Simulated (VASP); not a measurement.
Wanted: the native input for a VASP 6.6.1 run.

| Item | Value |
| --- | --- |
| Task | relaxation of cell and atoms |
| Functional | PBE |
| Potentials or basis | VASP PAW PBE potentials, release 64 (Mn_pv) |
| Cutoff | 500 eV |
| k mesh | 15 × 15 × 18 |
| Occupations | gaussian, width 0.1 eV |
| Spin | no spin polarisation |
| Dipole correction | no |
| Further INCAR settings | ALGO = Normal; EDIFF = 1e-07; IBRION = 2; EDIFFG = -0.01; NSW = 100; ISIF = 3 |

The structure of Mn lies in POSCAR:

```
Mn
1.0
    3.8990595745      0.0000000000      0.0000000000
   -1.9495297872      3.3766846424      0.0000000000
    0.0000000000      0.0000000000      2.4536151046
Mn
3
Direct
    0.0000000000      0.0000000000      0.0000000000
    0.3333333333      0.6666666667      0.5000000000
    0.6666666667      0.3333333333      0.5000000000
```

This isn't the form of Mn at room conditions, which is a 58-atom cubic cell.

One way to write it, as run:

INCAR

```
PREC     = Accurate       # precision mode
ENCUT    = 500            # plane-wave cutoff, eV
EDIFF    = 1E-7           # SCF threshold, eV
ISMEAR   = 0              # smearing method
SIGMA    = 0.1            # smearing width, eV
LREAL    = False          # projectors in reciprocal space
LASPH    = True           # aspherical terms in the spheres
NELM     = 120            # most SCF steps
ALGO     = Normal         # electronic algorithm
ISIF     = 3              # what is computed and relaxed
LWAVE    = False          # write WAVECAR
LCHARG   = False          # write CHGCAR
GGA      = PE             # functional
IBRION   = 2              # ionic algorithm
NSW      = 100            # ionic steps
EDIFFG   = -0.01          # ionic threshold
GGA_COMPAT= False        
NELMIN   = 4
```

KPOINTS

```
Automatic mesh
0
Gamma
  15 15 18
```

Potentials or basis: VASP PAW PBE potentials, release 64 (Mn_pv).

Run with:

```sh
$ cat potpaw_PBE.64/Mn_pv/POTCAR > POTCAR
$ mpirun -np 1 vasp_std > vasp.out
```

It gave:

| Quantity | Value |
| --- | --- |
| Relaxed volume | 10.77 Å³/atom |
| Relaxed cell | a = 3.900 Å, b = 3.900 Å, c = 2.454 Å, α = 90.00°, β = 90.00°, γ = 120.00° |
| Space group after relaxing (to 0.1 Å) | P6/mmm (No. 191) |
| Energy gained by relaxing | 0.0 meV/atom |
| Ionic steps | 3 |
| Pressure after relaxing | 0.0 GPa |
| Band gap on the k mesh | zero (an odd number of electrons rules out a gap without spin polarisation) |

Caveat: the highest band is partly filled, so the run has too few bands; the run has no spin polarisation.

Wall time 7.7 min on 1 thread of Oxide Virtual Turin-like Processor, with other jobs on the host, peak memory 0.22 GiB.
